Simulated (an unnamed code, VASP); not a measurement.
One calculation of Sc2GaBiO2, two programs

```
Sc Ga Bi O
1.0
     3.43740    0.00000    0.00000
    -1.71870    2.97688    0.00000
     0.00000    0.00000   11.52458
Sc Ga Bi O
2 1 1 2
Direct
  0.66667 0.33333 0.22402
  0.33333 0.66667 0.77598
  0.00000 0.00000 0.50000
  0.00000 0.00000 0.00000
  0.66667 0.33333 0.73690
  0.33333 0.66667 0.26310
```

Change from the starting cell: species swapped into the SrEuP2Pt2 type (P-3m1, No. 164).

Alike in both runs: functional PBE; k mesh 4 × 4 × 2; occupations gaussian, width 0.15 eV; no spin polarisation.

The unnamed code relaxed the structure, and its values are those at the end. VASP's run is a single point on that final structure, the one shown.

|  | VASP | unnamed code |
| --- | --- | --- |
| version | VASP 6.6.1 | unnamed code |
| potentials or method | VASP PAW PBE potentials, release 64 (Sc_sv, Ga_d, Bi_d, O) | scalar-relativistic, plane waves, PAW |
| plane-wave cutoff (eV) | 520 | 420 |
| valence electrons in the cell | 62 | 62 |

```csv
,VASP,unnamed code,unnamed code less VASP
gap on the k mesh at the Fermi level (eV),none,none,-
pressure (GPa),0.3,-0.1,-0.36
rms of the force components (eV/Å),0.033,0.012,-0.0210
```

A gap of «none» marks a metal or a gap that the smearing closes.

The k mesh is coarse, so the values compare programs but aren't converged. Spin-orbit coupling is off throughout.

How long it took:

|  | unnamed code | VASP |
| --- | --- | --- |
| wall time | 152 s | not given |
| run on | 1 thread | 1 core |
| processor | Intel Xeon at 2.5 GHz (Skylake/Cascade Lake) | Intel Xeon Platinum 8488C (Sapphire Rapids) |
| launch command | `dft run input.yaml --threads 1 --pin off --max-ram 2560MiB --backend cpu --events-out ev --progress --plain --runs-dir out` | `mpirun -np 1 vasp_std > vasp.out` |

Each run was timed once on a host shared with other jobs, which can slow it. The unnamed code's time covers its whole relaxation, of 14 steps. The unnamed code was a development build. These times show the scale of the cost.
